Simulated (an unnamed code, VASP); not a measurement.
## HfO2 in VASP and in the unnamed code

```
Hf O
1.0
     3.57685    0.00000    0.00000
     0.00000    3.57670    0.00000
     0.00000    0.00000    5.20260
Hf O
2 4
Direct
  0.51298 0.50000 0.50000
  0.01298 0.00000 0.00000
  0.01297 0.50000 0.69616
  0.51297 0.00000 0.80384
  0.51279 0.00000 0.30383
  0.01279 0.50000 0.19617
```

Alike in both runs: functional r2SCAN; k mesh 6 × 6 × 6; occupations gaussian, width 0.05 eV; no spin polarisation.

The unnamed code relaxed the structure, and its values are those at the end. VASP's run is a single point on that final structure, the one shown.

|  | VASP | unnamed code |
| --- | --- | --- |
| version | VASP 6.6.1 | unnamed code |
| potentials or method | VASP PAW PBE potentials, release 64 (Hf_pv, O) | scalar-relativistic, plane waves, PAW |
| plane-wave cutoff (eV) | 660 | 500 |
| valence electrons in the cell | 44 | 76 |

The unnamed code gave:

```
gap on the k mesh at the Fermi level (eV) : 5.26
least direct gap on the mesh (eV)         : 5.33
pressure (GPa)                            : 0.0
rms of the force components (eV/Å)        : 0.000
```

Q: Estimate VASP's values.

A: gap on the k mesh at the Fermi level (eV): 5.25; least direct gap on the mesh (eV): 5.32; pressure (GPa): -3.9; rms of the force components (eV/Å): 0.032.

VASP's potentials were made for PBE, not for r2SCAN. One of these differences is far larger than is usual between the two programs; its cause wasn't traced. VASP's potentials hold 44 valence electrons a cell and the unnamed code's 76, so a difference there can come from the potentials and not from the codes.

Spin-orbit coupling is off throughout.

Time and hardware:

- unnamed code: 205 s of wall time on 2 threads of an Intel Xeon Platinum 8259CL (Skylake/Cascade Lake), started by `dft run input.yaml --threads 2 --pin off --max-ram 5120MiB --backend cpu --events-out ev --progress --plain --runs-dir out`.

Each run was timed once on a shared host, so it is rough. The unnamed code's time covers its whole relaxation, of 8 steps. The unnamed code was a development build. These times show the scale of the cost.
